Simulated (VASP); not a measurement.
Write the native input for VASP 6.6.1 that does the following.

| Property | Result |
| --- | --- |
| Task | single point |
| Functional | PBEsol |
| Potentials or basis | VASP PAW PBE potentials, release 64 (La, O) |
| Cutoff | 520 eV |
| k mesh | 3 × 3 × 6 |
| Occupations | gaussian, width 0.01 eV |
| Spin | no spin polarisation |
| Dipole correction | no |
| Further INCAR settings | ALGO = Normal; EDIFF = 1e-06; NBANDS = 28 |

The structure of La2O3 lies in POSCAR:

```
La2O3
1.0
    6.0906922280      0.0000000000      0.0000000000
   -3.0453461140      5.2746941961      0.0000000000
    0.0000000000      0.0000000000      3.2233881484
La O
2 3
Direct
    0.3333333333      0.6666666667      0.5000000000
    0.6666666667      0.3333333333      0.5000000000
    0.4997433697      0.4997433697      0.0000000000
    0.0000000000      0.5002566303      0.0000000000
    0.5002566303      0.0000000000      0.0000000000
```

The input as run:

INCAR

```
PREC = Accurate ; ENCUT = 520
EDIFF = 1E-6 ; ISMEAR = 0
SIGMA = 0.01 ; LREAL = False
LASPH = True ; NELM = 80
ALGO = Normal ; ISIF = 2
LWAVE = False ; LCHARG = True
GGA = PS ; LELF = True
LVHAR = True ; NBANDS = 28
```

KPOINTS

```
Automatic mesh
0
Gamma
  3 3 6
```

Potentials or basis: VASP PAW PBE potentials, release 64 (La, O).

The run is started by

```sh
$ cat potpaw_PBE.64/La/POTCAR potpaw_PBE.64/O/POTCAR > POTCAR
$ mpirun -np 1 vasp_std > vasp.out
```

It gave:

```
Pressure               : 7.8 GPa
Band gap on the k mesh : 0.99 eV (least direct gap 1.77 eV)
```

Caveat: the cell stands under pressure; the PAW data sets were made with another functional, which shifts forces and pressure a little; spin-orbit coupling is left out, which moves the levels of the heavy elements.

It took 24 s on 1 thread of Intel(R) Xeon(R) 6975P-C (Granite Rapids) (shared host), peak memory 0.24 GiB.
